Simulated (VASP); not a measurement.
Wanted: the native input for a VASP 6.6.1 run.

| Quantity | Value |
| --- | --- |
| Task | single point |
| Functional | PBE |
| Potentials or basis | VASP PAW PBE potentials, release 64 (B, As) |
| Cutoff | 500 eV |
| k mesh | 5 × 5 × 5 |
| Occupations | gaussian, width 0.01 eV |
| Spin | no spin polarisation |
| Dipole correction | no |
| Further INCAR settings | ALGO = Normal; EDIFF = 1e-06; NBANDS = 11 |

The structure of BAs lies in POSCAR:

```
BAs
1.0
    0.0000000000      2.3885000000      2.3885000000
    2.3885000000      0.0000000000      2.3885000000
    2.3885000000      2.3885000000      0.0000000000
B As
1 1
Direct
   -0.0244639798     -0.0062895064     -0.0166738235
    0.2281839341      0.2489650526      0.2367676237
```

These files were run (other wordings do the same):

INCAR

```
SYSTEM = BAs
PREC     = Accurate       ! precision mode
ENCUT    = 500            ! plane-wave cutoff, eV
EDIFF    = 1E-6           ! SCF threshold, eV
ISMEAR   = 0              ! smearing method
SIGMA    = 0.01           ! smearing width, eV
LREAL    = .FALSE.        ! projectors in reciprocal space
LASPH    = .TRUE.         ! aspherical terms in the spheres
NELM     = 120            ! most SCF steps
ALGO     = Normal         ! electronic algorithm
ISIF     = 2              ! what is computed and relaxed
LWAVE    = .FALSE.        ! write WAVECAR
LCHARG   = .FALSE.        ! write CHGCAR
GGA      = PE             ! functional
NBANDS   = 11             ! bands
GGA_COMPAT= .FALSE.
```

KPOINTS

```
Automatic mesh
0
G
  5 5 5
  0 0 0
```

Potentials or basis: VASP PAW PBE potentials, release 64 (B, As).

The run is started by

```bash
$ cat potpaw_PBE.64/B/POTCAR potpaw_PBE.64/As/POTCAR > POTCAR
$ mpirun -np 1 vasp_std > vasp.out
```

It gave:

| Property | Result |
| --- | --- |
| Pressure | 3.7 GPa |
| Largest force | 0.514 eV/Å |
| Band gap on the k mesh | 0.91 eV, indirect (least direct gap 2.82 eV) |

Caveat: the k points lie up to 0.46 Å⁻¹ apart.

Wall time 9 s on 1 thread of Intel(R) Xeon(R) 6975P-C (Granite Rapids) (shared host), peak memory 0.16 GiB.
